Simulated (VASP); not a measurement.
# B6C: relaxation of cell and atoms with PBE

The system is B6C.

```
CELL_PARAMETERS angstrom
4.38528 0.00000 0.00000
-2.19264 3.79776 0.00000
0.00000 0.00000 4.05190
ATOMIC_POSITIONS crystal
B 0.33300 0.00000 0.25000
B 0.00000 0.33300 0.25000
B 0.66700 0.66700 0.25000
B 0.00000 0.66700 0.75000
B 0.66700 0.00000 0.75000
B 0.33300 0.33300 0.75000
C 0.00000 0.00000 0.00000
```

The cell was generated, and may not be a known phase.

* Program: VASP 6.6.1
* Task: relaxation of cell and atoms
* Functional: PBE
* Potentials or basis: VASP PAW PBE potentials, release 64 (B, C)
* Cutoff: 600 eV
* k mesh: 4 × 4 × 4
* Occupations: gaussian, width 0.2 eV
* Spin: no spin polarisation
* Dipole correction: no
* Further INCAR settings: ALGO = Normal; EDIFF = 1e-07; IBRION = 2; EDIFFG = -0.08; NSW = 36; ISIF = 3

```yaml
Relaxed_volume: 6.44 Å³/atom
Relaxed_cell: a = 3.625 Å, b = 3.625 Å, c = 3.963 Å, α = 90.00°, β = 90.00°, γ = 120.00°
Space_group_after_relaxing_to_0.1_Å: P-31m (No. 162)
Energy_gained_by_relaxing: 894.5 meV/atom
Ionic_steps: 14
Pressure_after_relaxing: -0.7 GPa
Largest_force_after_relaxing: 0.014 eV/Å
Band_gap_on_the_k_mesh: zero (bands 11 and 12 overlap by 5.27 eV)
```

Forces on the atoms (eV/Å):
```
B   -0.011  0.000  0.009
B    0.005 -0.009  0.009
B    0.005  0.009  0.009
B   -0.005  0.009 -0.009
B    0.011  0.000 -0.009
B   -0.005 -0.009 -0.009
C    0.000  0.000  0.000
```

Stress tensor (GPa, compression positive):
```
-1.10  0.00  0.00
 0.00 -1.10  0.00
 0.00  0.00  0.02
```

Step by step:
```
step  energy change (eV)  largest force (eV/Å)  pressure (GPa)  volume (Å³)
   1              0.0000                0.5451          -36.35        67.48
   2             -3.2109                2.5105           -2.93        48.30
   3             -3.2341                2.7146            2.91        46.99
   4             -4.8002                0.9940           25.32        41.31
   5             -4.8049                0.7891           27.76        41.00
   6             -5.6395                1.7279            2.55        44.89
   7             -5.6611                1.4901            4.35        44.41
   8             -6.0508                0.4918          -12.07        46.66
   9             -6.0759                0.6716           -9.49        46.20
  10             -6.2203                0.1549            2.42        44.06
  11             -6.2203                0.1662            2.15        44.10
  12             -6.2506                0.1378            1.76        44.37
  13             -6.2560                0.1313            1.67        44.56
  14             -6.2614                0.0144           -0.73        45.10
```

Final structure:
```xyz
7
Lattice="3.6252 0.0000 0.0000 -1.8126 3.1395 0.0000 0.0000 0.0000 3.9628" Properties=species:S:1:pos:R:3 pbc="T T T"
B    -0.6269    3.1395    1.2550
B     3.0324    1.0268    1.2550
B     1.2198    2.1127    1.2550
B    -1.2198    2.1127    2.7079
B     0.6269    3.1395    2.7079
B     0.5928    1.0268    2.7079
C     1.8126    3.1395    0.0000
```

Levels at points of the mesh, in eV from the Fermi level:
```csv
k point,band 7,band 8,band 9,band 10,band 11,band 12,band 13,band 14,band 15
"(0.00, 0.00, 0.00)",-5.21,-5.21,-5.03,-2.02,-2.02,-2.02,2.25,2.54,2.54
"(0.50, 0.00, 0.00)",-6.76,-5.62,-3.84,-0.61,0.34,1.96,3.62,3.84,4.17
"(0.00, 0.00, 0.50)",-5.42,-4.48,-4.47,-3.18,-3.07,-3.07,0.41,1.53,1.53
"(0.50, 0.00, 0.50)",-6.04,-3.41,-3.23,0.90,1.40,2.43,4.24,4.43,5.25
```

It took 3.1 min on 1 thread of Intel(R) Xeon(R) Processor (Emerald Rapids), on a shared host, peak memory 0.2 GiB.

Caveat: the k points lie up to 0.50 Å⁻¹ apart in the final cell, too coarse for converged energies and pressures of a metal; the volume moved by over 15 % at a fixed basis, so the end points are rough.
